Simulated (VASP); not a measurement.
# Ti (P6_3/mmc) in VASP: single point with PBE

Aim: the single point of Ti with PBE.

Program: VASP 6.6.1. These are calculated values, not measurements. Logs are shortened: lines on timing, memory, paths and dates and some standing lists are left out, and cuts for length are marked.

## Step 1: The cell of the first run

It takes space group P6_3/mmc (No. 194, hexagonal). Conventional cell: a = 2.939 Å, b = 2.939 Å, c = 4.649 Å, α = 90.00°, β = 90.00°, γ = 120.00°. Ti (site symmetry -6m2) has 12 Ti at 2.88 to 2.94 Å within 3.8 Å.

## Step 2: Single point, PBE

The input, INCAR:

```
SYSTEM = Ti
PREC = Accurate
ENCUT = 500
EDIFF = 1E-6
ISMEAR = 0
SIGMA = 0.1
LREAL = .FALSE.
LASPH = .TRUE.
NELM = 120
ALGO = Normal
ISIF = 2
LWAVE = .FALSE.
LCHARG = .FALSE.
GGA = PE
NBANDS = 19
GGA_COMPAT = .FALSE.
```

The input, KPOINTS:

```
regular mesh
0
G
  18 18 10
  0 0 0
```

The input, POSCAR:

```
Ti
1.0
    2.9389512277      0.0000000000      0.0000000000
   -1.4694756138      2.5452064237      0.0000000000
    0.0000000000      0.0000000000      4.6492988084
Ti
2
Direct
    0.3333333333      0.6666666667      0.2500000000
    0.6666666667      0.3333333333      0.7500000000
```

Potentials or basis: VASP PAW PBE potentials, release 64 (Ti_sv).

Run with:

```bash
$ cat potpaw_PBE.64/Ti_sv/POTCAR > POTCAR
$ mpirun -np 1 vasp_std > vasp.out
```

OUTCAR:

```text
SYSTEM = Ti
   PREC = Accurate
   ENCUT = 500
   EDIFF = 1E-6
   ISMEAR = 0
   LREAL = .FALSE.
   LASPH = .TRUE.
   NELM = 120
   ISIF = 2
   GGA = PE

 ion  position               nearest neighbor table
   1  0.333  0.667  0.250-   2 2.88   2 2.88   2 2.88   2 2.88   2 2.88   2 2.88
   2  0.667  0.333  0.750-   1 2.88   1 2.88   1 2.88   1 2.88   1 2.88   1 2.88

  LATTYP: Found a hexagonal cell.
 ALAT       =     2.9389512277
 C/A-ratio  =     1.5819584771

  Lattice vectors:

 A1 = (   2.9389512277,   0.0000000000,   0.0000000000)
 A2 = (  -1.4694756138,   2.5452064237,   0.0000000000)
 A3 = (   0.0000000000,   0.0000000000,   4.6492988084)

Analysis of symmetry for initial positions (statically):
=====================================================================
 Subroutine PRICEL returns:
 Original cell was already a primitive cell.

 Routine SETGRP: Setting up the symmetry group for a
 hexagonal supercell.

 Subroutine GETGRP returns: Found 24 space group operations
 (whereof 12 operations were pure point group operations)
 out of a pool of 24 trial point group operations.

The static configuration has the point symmetry D_3d.
 The point group associated with its full space group is D_6h.

Analysis of symmetry for dynamics (positions and initial velocities):
=====================================================================
 Subroutine PRICEL returns:
 Original cell was already a primitive cell.

 Routine SETGRP: Setting up the symmetry group for a
 hexagonal supercell.

 Subroutine GETGRP returns: Found 24 space group operations
 (whereof 12 operations were pure point group operations)
 out of a pool of 24 trial point group operations.

The dynamic configuration has the point symmetry D_3d.
 The point group associated with its full space group is D_6h.

 Subroutine INISYM returns: Found 24 space group operations
 (whereof 12 operations are pure point group operations),
 and found     1 'primitive' translations

----------------------------------------------------------------------------------------

                                     Primitive cell

  volume of cell :      34.7779

  direct lattice vectors                    reciprocal lattice vectors
     2.938951228  0.000000000  0.000000000     0.340257433  0.196447720  0.000000000
    -1.469475614  2.545206424  0.000000000     0.000000000  0.392895441  0.000000000
     0.000000000  0.000000000  4.649298808     0.000000000  0.000000000  0.215086197

  length of vectors
     2.938951228  2.938951228  4.649298808     0.392895441  0.392895441  0.215086197

  position of ions in fractional coordinates (direct lattice)
     0.333333333  0.666666667  0.250000000
     0.666666667  0.333333333  0.750000000

  ion indices of the primitive-cell ions
   primitive index   ion index
                 1           1
                 2           2

----------------------------------------------------------------------------------------

 KPOINTS: regular mesh

Automatic generation of k-mesh.
 Grid dimensions read from file:
 generate k-points for:   18   18   10

 Generating k-lattice:

  Cartesian coordinates                     Fractional coordinates (reciprocal lattice)
     0.018903191  0.010913762  0.000000000     0.055555556  0.000000000  0.000000000
     0.000000000  0.021827524  0.000000000     0.000000000  0.055555556  0.000000000
     0.000000000  0.000000000  0.021508620     0.000000000  0.000000000  0.100000000

  Length of vectors
     0.021827524  0.021827524  0.021508620

  Shift w.r.t. Gamma in fractional coordinates (k-lattice)
     0.000000000  0.000000000  0.000000000

 Subroutine IBZKPT returns following result:
 ===========================================

 Found    222 irreducible k-points:

 Following reciprocal coordinates:
            Coordinates               Weight
  0.000000  0.000000  0.000000      1.000000
  0.055556  0.000000  0.000000      6.000000
  0.111111  0.000000  0.000000      6.000000
  0.166667  0.000000  0.000000      6.000000
  0.222222  0.000000  0.000000      6.000000
  0.277778  0.000000  0.000000      6.000000
[... 16 lines left out ...]
  0.333333  0.111111  0.000000     12.000000
  0.388889  0.111111  0.000000     12.000000
 [... further k-points ...]
   k-points           NKPTS =    222   k-points in BZ     NKDIM =    222   number of bands    NBANDS=     19
   number of dos      NEDOS =    301   number of ions     NIONS =      2
   total plane-waves  NPLWV =  20736
   dimension x,y,z NGX =    24 NGY =   24 NGZ =   36
   dimension x,y,z NGXF=    48 NGYF=   48 NGZF=   72
   ions per type =               2
   NGX,Y,Z   is equivalent  to a cutoff of  13.58, 13.58, 12.87 a.u.
   NGXF,Y,Z  is equivalent  to a cutoff of  27.15, 27.15, 25.75 a.u.
 SYSTEM =  Ti
   PREC   = accura    normal or accurate (medium, high low for compatibility)
   ISTART =      0    job   : 0-new  1-cont  2-samecut
   ICHARG =      2    charge: 1-file 2-atom 10-const
   ISPIN  =      1    spin polarized calculation?
   LNONCOLLINEAR =      F non collinear calculations
   LSORBIT =      F    spin-orbit coupling
   LASPH  =      T    aspherical Exc in radial PAW
   ENCUT  =  500.0 eV  36.75 Ry    6.06 a.u.   5.36  5.36  8.48*2*pi/ulx,y,z
   NELM   =    120;   NELMIN=  2; NELMDL= -5     # of ELM steps
   EDIFF  = 0.1E-05   stopping-criterion for ELM
   LREAL  =      F    real-space projection
   EDIFFG = 0.1E-04   stopping-criterion for IOM
   NSW    =      0    number of steps for IOM
   IBRION =     -1    ionic relax: 0-MD 1-quasi-New 2-CG
   NFREE  =      0    steps in history (QN), initial steepest desc. (CG)
   ISIF   =      2    stress and relaxation
   ISYM   =      2    0-nonsym 1-usesym 2-fastsym
   POTIM  = 0.5000    time-step for ionic-motion
   TEBEG  =    0.0;   TEEND  =   0.0 temperature during run
   PSTRESS=    0.0 pullay stress
   NELECT =      24.0000    total number of electrons
   NUPDOWN=      -1.0000    fix difference up-down
   EMIN   =  10.00;   EMAX   =-10.00  energy-range for DOS
   EFERMI =   0.00;   METHOD = LEGACY
   ISMEAR =     0;   SIGMA  =   0.10  broadening in eV -4-tet -1-fermi 0-gaus
   EFERMI_NEDOS =   21; number of points for ismear=-14 and -15
   IALGO  =     38    algorithm
   IMIX   =      4    mixing-type and parameters
     AMIX     =   0.40;   BMIX     =  1.00
     AMIX_MAG =   1.60;   BMIX_MAG =  1.00
  volume/ion in A,a.u.               =      17.39       117.35
  Fermi-wavevector in a.u.,A,eV,Ry     =   1.446697  2.733861 28.476078  2.092933
  Thomas-Fermi vector in A             =   2.564736
   LORBIT       =      0    0 simple, 1 ext, 2 COOP (PROOUT), +10 PAW based schemes
   GGA     = PE    functional components
   LHFCALC =     F    Hartree Fock is set to
   AEXX    =    0.0000 exact exchange contribution
   IVDW    =     0    specifies the selected vdW correction
   LEPSILON=     F    determine dielectric tensor
   LRPA    =     F    only Hartree local field effects (RPA)
 non-spin polarized calculation
 Gauss-broadening in eV      SIGMA  =   0.10
  energy-cutoff  :      500.00
  volume of cell :       34.78
 maximum number of plane-waves:       911
 NGX is ok and might be reduce to    24

 number of electron      24.0000002 magnetization

 Free energy of the ion-electron system (eV)
  ---------------------------------------------------
  ext. energy  EPLUGINS =         0.00000000
  ---------------------------------------------------
  free energy    TOTEN  =       -15.67699776 eV

  energy without entropy =      -15.66757926  energy(sigma->0) =      -15.67228851

 E-fermi :   8.3342     XC(G=0): -11.4919

 val. band max:        8.3244976780   @ k =   0.1667   0.0000   0.1000
 cond. band min:       8.3508556947   @ k =   0.0556   0.0000   0.5000
 fundamental gap:      0.0263580166
 Fermi energy:         8.3342455104

 k-point     1 :       0.0000    0.0000    0.0000
  band No.  band energies     occupation
      1     -48.5399      2.00000
      2     -48.4034      2.00000
      3     -25.1281      2.00000
      4     -24.4863      2.00000
      5     -24.4863      2.00000
      6     -24.4212      2.00000
[... 11 lines left out ...]
     18       9.9382      0.00000
     19      11.4688      0.00000

 k-point     2 :       0.0556    0.0000    0.0000
  band No.  band energies     occupation
      1     -48.5369      2.00000
      2     -48.4022      2.00000
      3     -25.1214      2.00000
      4     -24.5001      2.00000
      5     -24.4909      2.00000
      6     -24.4242      2.00000
[... 11 lines left out ...]
     18       9.8889      0.00000
     19      11.4956      0.00000

 k-point     3 :       0.1111    0.0000    0.0000
  band No.  band energies     occupation
      1     -48.5281      2.00000
      2     -48.3988      2.00000
      3     -25.1015      2.00000
      4     -24.5401      2.00000
      5     -24.5042      2.00000
      6     -24.4412      2.00000
[... 11 lines left out ...]
     18       9.8087      0.00000
     19      11.5629      0.00000

 k-point     4 :       0.1667    0.0000    0.0000
  band No.  band energies     occupation
      1     -48.5143      2.00000
      2     -48.3939      2.00000
      3     -25.0697      2.00000
      4     -24.6018      2.00000
      5     -24.5239      2.00000
      6     -24.5033      2.00000
[... 11 lines left out ...]
     18      10.0617      0.00000
     19      11.6454      0.00000

 k-point     5 :       0.2222    0.0000    0.0000
  band No.  band energies     occupation
      1     -48.4969      2.00000
      2     -48.3883      2.00000
      3     -25.0282      2.00000
      4     -24.6780      2.00000
      5     -24.5778      2.00000
      6     -24.5474      2.00000
[... 11 lines left out ...]
     18      10.3887      0.00000
     19      11.7235      0.00000

 k-point     6 :       0.2778    0.0000    0.0000
  band No.  band energies     occupation
      1     -48.4776      2.00000
      2     -48.3832      2.00000
      3     -24.9797      2.00000
      4     -24.7596      2.00000
      5     -24.6550      2.00000
      6     -24.5718      2.00000
[... 11 lines left out ...]
     18      10.7619      0.00000
     19      11.7876      0.00000

 k-point     7 :       0.3333    0.0000    0.0000
  band No.  band energies     occupation
      1     -48.4581      2.00000
      2     -48.3796      2.00000
      3     -24.9280      2.00000
      4     -24.8366      2.00000
      5     -24.7259      2.00000
      6     -24.5942      2.00000
[... 11 lines left out ...]
     18      11.1460      0.00000
     19      11.8349      0.00000

 k-point     8 :       0.3889    0.0000    0.0000
  band No.  band energies     occupation
      1     -48.4408      2.00000
      2     -48.3781      2.00000
      3     -24.8995      2.00000
      4     -24.8784      2.00000
      5     -24.7826      2.00000
      6     -24.6122      2.00000
[... 256 lines left out ...]
 k-point    20 :       0.1667    0.1111    0.0000
  band No.  band energies     occupation
      1     -48.4900      2.00000
      2     -48.3863      2.00000
      3     -25.0111      2.00000
      4     -24.6823      2.00000
      5     -24.6403      2.00000
      6     -24.5309      2.00000
[... 11 lines left out ...]
     18      10.6675      0.00000
     19      11.6968      0.00000

 k-point    21 :       0.2222    0.1111    0.0000
  band No.  band energies     occupation
      1     -48.4714      2.00000
      2     -48.3819      2.00000
      3     -24.9638      2.00000
      4     -24.7563      2.00000
      5     -24.6955      2.00000
      6     -24.5680      2.00000
[... 11 lines left out ...]
     18      11.0985      0.00000
     19      11.7375      0.00000

 k-point    22 :       0.2778    0.1111    0.0000
  band No.  band energies     occupation
      1     -48.4527      2.00000
      2     -48.3788      2.00000
      3     -24.9132      2.00000
      4     -24.8282      2.00000
      5     -24.7438      2.00000
      6     -24.6035      2.00000
[... 11 lines left out ...]
     18      11.5632      0.00000
     19      11.7689      0.00000

 k-point    23 :       0.3333    0.1111    0.0000
  band No.  band energies     occupation
      1     -48.4360      2.00000
      2     -48.3779      2.00000
      3     -24.8870      2.00000
      4     -24.8640      2.00000
      5     -24.7826      2.00000
      6     -24.6323      2.00000
[... 11 lines left out ...]
     18      11.7899      0.00000
     19      12.0441      0.00000

 k-point    24 :       0.3889    0.1111    0.0000
  band No.  band energies     occupation
      1     -48.4235      2.00000
      2     -48.3788      2.00000
      3     -24.9253      2.00000
      4     -24.8243      2.00000
      5     -24.8079      2.00000
      6     -24.6508      2.00000
[... 11 lines left out ...]
     18      11.8016      0.00000
     19      12.5304      0.00000

 [... further k-points ...]
[... 5 lines left out ...]
  --------------------------------------------------------------------------------------
  -------------------------------------------------------------------------------------
  Total       -0.0607303     -0.0607303     -0.0601476     -0.0000000      0.0000000     -0.0000000
  in kB       -2.7977767     -2.7977767     -2.7709347     -0.0000000      0.0000000     -0.0000000
  external PRESSURE =      -2.7888294 kB  Pullay stress =       0.0000000 kB

 VOLUME and BASIS-vectors are now :
 -----------------------------------------------------------------------------
  energy-cutoff  :      500.00
  volume of cell :       34.78
      direct lattice vectors                 reciprocal lattice vectors
     2.938951228  0.000000000  0.000000000     0.340257433  0.196447720  0.000000000
    -1.469475614  2.545206424  0.000000000     0.000000000  0.392895441  0.000000000
     0.000000000  0.000000000  4.649298808     0.000000000  0.000000000  0.215086197

 POSITION                                       TOTAL-FORCE (eV/Angst)
 -----------------------------------------------------------------------------------
     -0.00000      1.69680      1.16232        -0.000000      0.000000      0.000000
      1.46948      0.84840      3.48697         0.000000     -0.000000      0.000000
 -----------------------------------------------------------------------------------
    total drift:                               -0.000000      0.000000     -0.000000

  FREE ENERGIE OF THE ION-ELECTRON SYSTEM (eV)
  ---------------------------------------------------
  free  energy   TOTEN  =       -15.6769977556 eV

  energy  without entropy=      -15.6675792645  energy(sigma->0) =      -15.67228851
```

It took 2.3 min on 1 thread of Intel Xeon 8481C, shared host; peak memory 0.24 GiB.

What came out:

```yaml
Free_energy: -15.6770 eV
Pressure: -0.3 GPa
Band_gap_on_the_k_mesh: zero (bands 12 and 13 overlap by 1.10 eV)
```

Levels at points of the mesh, in eV from the Fermi level:
```
           k point  band 10  band 11  band 12  band 13  band 14  band 15
(0.00, 0.00, 0.00)    -2.70     0.76     0.76     0.77     0.88     1.26
(0.50, 0.00, 0.00)    -2.16    -1.85    -0.65     0.46     0.62     1.17
(0.00, 0.00, 0.50)    -4.36     0.08     0.08     0.67     0.67     0.67
(0.50, 0.00, 0.50)    -2.55    -0.82    -0.82     1.31     1.31     1.71
```

The gap in the log of VASP goes by the Fermi energy; the results here count the filled bands.